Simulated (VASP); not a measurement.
# TiW2N3 (C2) in VASP: single point with PBE

Aim: the single point of TiW2N3 with PBE.

Everything below comes from runs of VASP 6.6.1. Logs are shortened: lines on timing, memory, paths and dates and some standing lists are left out, and cuts for length are marked.

### Step 1. The cell of the first run

The typed cell holds 12 atoms: a = 4.018 Å, b = 4.018 Å, c = 8.038 Å, α = 76.33°, β = 76.33°, γ = 76.33°.

### Step 2. Single point, PBE

INCAR

```
SYSTEM = TiW2N3
PREC = Accurate
ENCUT = 520
EDIFF = 1E-6
ISMEAR = 0
SIGMA = 0.2
LREAL = .False.
LASPH = .True.
NELM = 80
ALGO = Normal
ISIF = 2
LWAVE = .False.
LCHARG = .False.
GGA = PE
NBANDS = 67
```

KPOINTS

```
Automatic mesh
0
Gamma
  6 6 4
  0 0 0
```

POSCAR

```
TiW2N3
1.0
    2.4830134652      1.4333762533      2.8154063729
   -2.4830279737      1.4333848531      2.8154105262
   -0.0000016526     -5.7348543736      5.6314488486
Ti W N
2 4 6
Direct
    0.4999449257      0.5000462477      0.2500041897
    0.4999459999      0.5000473824      0.7500039112
    0.1688702364      0.1688279637      0.0843670826
    0.1688712176      0.1688286470      0.5843660381
    0.8311865717      0.8311208923      0.4156311545
    0.8311863294      0.8311205741      0.9156314273
    0.6658585290      0.0000435623      0.1670145042
    0.6658593488      1.0000447822      0.6670131085
   -0.0000453830      0.3341400357      0.3329842752
    0.9999557388      0.3341390282      0.8329847612
    0.3341820139      0.6658192172      0.0000010361
    0.3341844718      0.6658216672      0.4999985115
```

Potentials or basis: VASP PAW PBE potentials, release 64 (Ti_sv, W_sv, N).

Command:

```bash
$ cat potpaw_PBE.64/Ti_sv/POTCAR potpaw_PBE.64/W_sv/POTCAR potpaw_PBE.64/N/POTCAR > POTCAR
$ mpirun -np 1 vasp_std > vasp.out
```

OUTCAR:

```text
SYSTEM = TiW2N3
   PREC = Accurate
   ENCUT = 520
   EDIFF = 1E-6
   ISMEAR = 0
   LREAL = .False.
   LASPH = .True.
   NELM = 80
   ISIF = 2
   GGA = PE

 ion  position               nearest neighbor table
   1  0.500  0.500  0.250-   9 2.17  12 2.17   7 2.17  11 2.17   9 2.17   7 2.17   3 2.80   5 2.80
                             4 2.87   6 2.87   5 2.87   3 2.87   3 2.87   5 2.87
   2  0.500  0.500  0.750-  10 2.17  11 2.17   8 2.17  12 2.17  10 2.17   8 2.17   6 2.80   4 2.80
                             3 2.87   5 2.87   6 2.87   4 2.87   4 2.87   6 2.87
   3  0.169  0.169  0.084-  11 2.16   7 2.16   9 2.16  10 2.19   7 2.19  11 2.19   1 2.80   6 2.85
                             2 2.87   6 2.87   1 2.87   6 2.87   1 2.87   5 2.87
   4  0.169  0.169  0.584-  12 2.16   8 2.16  10 2.16   9 2.19   8 2.19  12 2.19   2 2.80   5 2.85
                             1 2.87   5 2.87   2 2.87   5 2.87   2 2.87   6 2.87
   5  0.831  0.831  0.416-  12 2.16   9 2.16   7 2.16   8 2.19  12 2.19   9 2.19   1 2.80   4 2.85
                             2 2.87   1 2.87   4 2.87   4 2.87   1 2.87   3 2.87
   6  0.831  0.831  0.916-  11 2.16  10 2.16   8 2.16   7 2.19  11 2.19  10 2.19   2 2.80   3 2.85
                             1 2.87   2 2.87   3 2.87   3 2.87   2 2.87   4 2.87
   7  0.666  0.000  0.167-   3 2.16   5 2.16   1 2.17   1 2.17   6 2.19   3 2.19
   8  0.666  0.000  0.667-   4 2.16   6 2.16   2 2.17   2 2.17   5 2.19   4 2.19
   9  1.000  0.334  0.333-   5 2.16   3 2.16   1 2.17   1 2.17   4 2.19   5 2.19
  10  1.000  0.334  0.833-   6 2.16   4 2.16   2 2.17   2 2.17   3 2.19   6 2.19
  11  0.334  0.666  0.000-   3 2.16   6 2.16   2 2.17   1 2.17   6 2.19   3 2.19
[... 10 lines left out ...]
 A1 = (  -2.4830134652,  -1.4333762533,  -2.8154063729)
 A2 = (   2.4830279737,  -1.4333848531,  -2.8154105262)
 A3 = (  -0.0000016526,  -5.7348543736,   5.6314488486)

Analysis of symmetry for initial positions (statically):
=====================================================================
 Subroutine PRICEL returns following result:

  LATTYP: Found a base centered monoclinic cell.
 ALAT       =     6.3185772285
 B/A-ratio  =     0.7859429836
 C/A-ratio  =     0.6360234959
 COS(beta)  =    -0.3006593891

  Lattice vectors:

 A1 = (  -2.4830134652,  -1.4333762533,  -2.8154063729)
 A2 = (   2.4830279737,  -1.4333848531,  -2.8154105262)
 A3 = (  -0.0000008263,  -2.8674287840,   2.8157259927)

   2 primitive cells build up your supercell.

 Routine SETGRP: Setting up the symmetry group for a
 base centered monoclinic supercell.

 Subroutine GETGRP returns: Found  1 space group operations
 (whereof  1 operations were pure point group operations)
 out of a pool of  4 trial point group operations.

The static configuration has the point symmetry C_1 .

Analysis of symmetry for dynamics (positions and initial velocities):
=====================================================================
 Subroutine PRICEL returns following result:

  LATTYP: Found a base centered monoclinic cell.
 ALAT       =     6.3185772285
 B/A-ratio  =     0.7859429836
 C/A-ratio  =     0.6360234959
 COS(beta)  =    -0.3006593891

  Lattice vectors:

 A1 = (  -2.4830134652,  -1.4333762533,  -2.8154063729)
 A2 = (   2.4830279737,  -1.4333848531,  -2.8154105262)
 A3 = (  -0.0000008263,  -2.8674287840,   2.8157259927)

   2 primitive cells build up your supercell.

 Routine SETGRP: Setting up the symmetry group for a
 base centered monoclinic supercell.

 Subroutine GETGRP returns: Found  1 space group operations
 (whereof  1 operations were pure point group operations)
 out of a pool of  4 trial point group operations.

The dynamic configuration has the point symmetry C_1 .

 Subroutine INISYM returns: Found  1 space group operations
 (whereof  1 operations are pure point group operations),
 and found     2 'primitive' translations

----------------------------------------------------------------------------------------

                                     Primitive cell

  volume of cell :      60.1337

  direct lattice vectors                    reciprocal lattice vectors
    -2.483013465 -1.433376253 -2.815406373    -0.201367931 -0.116266231 -0.118401188
     2.483027974 -1.433384853 -2.815410526     0.201367331 -0.116265629 -0.118400457
    -0.000000826 -2.867428784  2.815725993    -0.000000304 -0.232505636  0.118373253

[... 31 lines left out ...]
     0.033561322  0.019377705  0.019733531     0.166666667  0.000000000 -0.000000000
    -0.033561222  0.019377605  0.019733410     0.000000000  0.166666667  0.000000000
    -0.000000038 -0.029063221  0.014796665     0.000000000  0.000000000  0.250000000

  Length of vectors
     0.043488735  0.043488557  0.032613066

  Shift w.r.t. Gamma in fractional coordinates (k-lattice)
     0.000000000  0.000000000  0.000000000

 Subroutine IBZKPT returns following result:
 ===========================================

 Found     76 irreducible k-points:

 Following reciprocal coordinates:
            Coordinates               Weight
  0.000000  0.000000  0.000000      1.000000
  0.166667 -0.000000  0.000000      2.000000
 -0.000000 -0.166667 -0.000000      2.000000
  0.333333 -0.000000 -0.000000      2.000000
 -0.000000 -0.333333 -0.000000      2.000000
  0.500000  0.000000 -0.000000      1.000000
[... 16 lines left out ...]
 -0.000000 -0.166667 -0.250000      2.000000
  0.333333  0.000000  0.250000      2.000000
 [... further k-points ...]
   k-points           NKPTS =     76   k-points in BZ     NKDIM =     76   number of bands    NBANDS=     67
   number of dos      NEDOS =    301   number of ions     NIONS =     12
   total plane-waves  NPLWV =  54000
   dimension x,y,z NGX =    30 NGY =   30 NGZ =   60
   dimension x,y,z NGXF=    60 NGYF=   60 NGZF=  120
   ions per type =               2   4   6
   NGX,Y,Z   is equivalent  to a cutoff of  12.41, 12.41, 12.41 a.u.
   NGXF,Y,Z  is equivalent  to a cutoff of  24.82, 24.82, 24.82 a.u.
 SYSTEM =  TiW2N3
   PREC   = accura    normal or accurate (medium, high low for compatibility)
   ISTART =      0    job   : 0-new  1-cont  2-samecut
   ICHARG =      2    charge: 1-file 2-atom 10-const
   ISPIN  =      1    spin polarized calculation?
   LNONCOLLINEAR =      F non collinear calculations
   LSORBIT =      F    spin-orbit coupling
   LASPH  =      T    aspherical Exc in radial PAW
   ENCUT  =  520.0 eV  38.22 Ry    6.18 a.u.   7.47  7.47 14.94*2*pi/ulx,y,z
   NELM   =     80;   NELMIN=  2; NELMDL= -5     # of ELM steps
   EDIFF  = 0.1E-05   stopping-criterion for ELM
   LREAL  =      F    real-space projection
   EDIFFG = 0.1E-04   stopping-criterion for IOM
   NSW    =      0    number of steps for IOM
   IBRION =     -1    ionic relax: 0-MD 1-quasi-New 2-CG
   NFREE  =      0    steps in history (QN), initial steepest desc. (CG)
   ISIF   =      2    stress and relaxation
   ISYM   =      2    0-nonsym 1-usesym 2-fastsym
   POTIM  = 0.5000    time-step for ionic-motion
   TEBEG  =    0.0;   TEEND  =   0.0 temperature during run
   PSTRESS=    0.0 pullay stress
   NELECT =     110.0000    total number of electrons
   NUPDOWN=      -1.0000    fix difference up-down
   EMIN   =  10.00;   EMAX   =-10.00  energy-range for DOS
   EFERMI =   0.00;   METHOD = LEGACY
   ISMEAR =     0;   SIGMA  =   0.20  broadening in eV -4-tet -1-fermi 0-gaus
   EFERMI_NEDOS =   21; number of points for ismear=-14 and -15
   IALGO  =     38    algorithm
   IMIX   =      4    mixing-type and parameters
     AMIX     =   0.40;   BMIX     =  1.00
     AMIX_MAG =   1.60;   BMIX_MAG =  1.00
  volume/ion in A,a.u.               =      10.02        67.63
  Fermi-wavevector in a.u.,A,eV,Ry     =   1.589119  3.002999 34.358776  2.525299
  Thomas-Fermi vector in A             =   2.688017
   LORBIT       =      0    0 simple, 1 ext, 2 COOP (PROOUT), +10 PAW based schemes
   GGA     = PE    functional components
   LHFCALC =     F    Hartree Fock is set to
   AEXX    =    0.0000 exact exchange contribution
   IVDW    =     0    specifies the selected vdW correction
   LEPSILON=     F    determine dielectric tensor
   LRPA    =     F    only Hartree local field effects (RPA)
 non-spin polarized calculation
 Gauss-broadening in eV      SIGMA  =   0.20
  energy-cutoff  :      520.00
  volume of cell :      120.27
 maximum number of plane-waves:      3264
 NGX is ok and might be reduce to    30
   NGX = 15   NGY = 15   NGZ = 29

 number of electron     110.0000028 magnetization

 Free energy of the ion-electron system (eV)
  ---------------------------------------------------
  ext. energy  EPLUGINS =         0.00000000
  ---------------------------------------------------
  free energy    TOTEN  =      -126.89821280 eV

  energy without entropy =     -126.81435439  energy(sigma->0) =     -126.85628360

 E-fermi :  12.5050     XC(G=0): -13.6147

 val. band max:       12.5027543145   @ k =  -0.3333  -0.3333   0.2500
 cond. band min:      12.5083625421   @ k =  -0.1667  -0.3333  -0.2500
 fundamental gap:      0.0056082275
 Fermi energy:        12.5049709050

 k-point     1 :       0.0000    0.0000    0.0000
  band No.  band energies     occupation
      1     -63.1801      2.00000
      2     -63.1625      2.00000
      3     -63.1266      2.00000
      4     -63.1095      2.00000
      5     -45.2283      2.00000
      6     -45.2277      2.00000
[... 1669 lines left out ...]
     66      15.1361      0.00000
     67      15.2167      0.00000

 [... further k-points ...]

------------------------ aborting loop because EDIFF is reached ----------------------------------------

  FORCE on cell =-STRESS in cart. coord.  units (eV):
  Direction    XX          YY          ZZ          XY          YZ          ZX
  --------------------------------------------------------------------------------------
  -------------------------------------------------------------------------------------
  Total        0.7719453      0.7713985      1.0538284      0.0007448      0.0026401      0.0001512
  in kB       10.2836924     10.2764086     14.0388800      0.0099217      0.0351708      0.0020136
  external PRESSURE =      11.5329937 kB  Pullay stress =       0.0000000 kB

 VOLUME and BASIS-vectors are now :
 -----------------------------------------------------------------------------
  energy-cutoff  :      520.00
  volume of cell :      120.27
      direct lattice vectors                 reciprocal lattice vectors
     2.483013465  1.433376253  2.815406373     0.201367931  0.116266231  0.118401188
    -2.483027974  1.433384853  2.815410526    -0.201367331  0.116265629  0.118400457
    -0.000001653 -5.734854374  5.631448849    -0.000000152 -0.116252883  0.059186660

 POSITION                                       TOTAL-FORCE (eV/Angst)
 -----------------------------------------------------------------------------------
     -0.00026     -0.00037      4.22327        -0.000276      0.000696     -0.000006
     -0.00026     -2.86779      7.03900        -0.000276      0.000696     -0.000006
      0.00010      0.00022      1.42587         0.000433      0.000270      0.004302
      0.00010     -2.86720      4.24159         0.000433      0.000270      0.004302
      0.00015     -0.00086      7.02068        -0.000939     -0.000688     -0.004461
      0.00015     -2.86829      9.83640        -0.000939     -0.000688     -0.004461
      1.65323     -0.00332      2.81532        -0.006705     -0.012477      0.000375
      1.65323     -2.87073      5.63104        -0.006705     -0.012477      0.000375
      1.65322      0.00265      5.63120        -0.006810      0.012303     -0.000097
      1.65323     -2.86478      8.44693        -0.006810      0.012303     -0.000097
     -0.82347      1.43338      2.81542         0.014298     -0.000105     -0.000113
     -0.82347     -1.43403      5.63114         0.014298     -0.000105     -0.000113
 -----------------------------------------------------------------------------------
    total drift:                               -0.000052     -0.000000      0.000076

  FREE ENERGIE OF THE ION-ELECTRON SYSTEM (eV)
  ---------------------------------------------------
  free  energy   TOTEN  =      -126.8982128021 eV

  energy  without entropy=     -126.8143543916  energy(sigma->0) =     -126.85628360
```

Wall time 8 min (1 thread of Intel Xeon Platinum 8488C (Sapphire Rapids), shared host); peak memory 0.55 GiB.

Results:

```yaml
Free_energy: -126.8982 eV
Pressure: 1.2 GPa
Largest_force: 0.014 eV/Å
Band_gap_on_the_k_mesh: zero (band 55 reaches 13.45 eV, above the bottom of band 56 at 11.82 eV)
```

Forces on the atoms (eV/Å):
```
Ti   0.000  0.001  0.000
Ti   0.000  0.001  0.000
W    0.000  0.000  0.004
W    0.000  0.000  0.004
W   -0.001 -0.001 -0.004
W   -0.001 -0.001 -0.004
N   -0.007 -0.012  0.000
N   -0.007 -0.012  0.000
N   -0.007  0.012  0.000
N   -0.007  0.012  0.000
N    0.014  0.000  0.000
N    0.014  0.000  0.000
```

Stress tensor (GPa, compression positive):
```
1.03 0.00 0.00
0.00 1.03 0.00
0.00 0.00 1.40
```

Levels at points of the mesh, in eV from the Fermi level:
| k point | band 53 | band 54 | band 55 | band 56 | band 57 | band 58 |
| --- | --- | --- | --- | --- | --- | --- |
| (0.00, 0.00, 0.00) | -1.62 | -1.46 | -0.18 | 0.15 | 1.75 | 1.77 |
| (0.50, 0.00, 0.00) | -2.51 | -1.46 | -0.18 | 0.16 | 0.37 | 0.68 |
| (0.00, 0.50, 0.00) | -2.51 | -1.46 | -0.18 | 0.16 | 0.37 | 0.68 |
| (0.50, 0.50, 0.00) | -2.09 | -1.01 | -1.01 | 0.37 | 0.59 | 0.69 |
| (0.00, 0.00, 0.50) | -1.67 | -1.67 | 0.88 | 0.88 | 1.00 | 1.00 |
| (0.50, 0.00, 0.50) | -2.20 | -2.20 | 0.24 | 0.24 | 0.70 | 0.70 |
| (0.00, 0.50, 0.50) | -2.20 | -2.20 | 0.24 | 0.24 | 0.70 | 0.70 |
| (0.50, 0.50, 0.50) | -1.96 | -1.96 | -0.68 | -0.68 | 0.52 | 0.52 |

Caveat: spin-orbit coupling is left out, which moves the levels of the heavy elements.
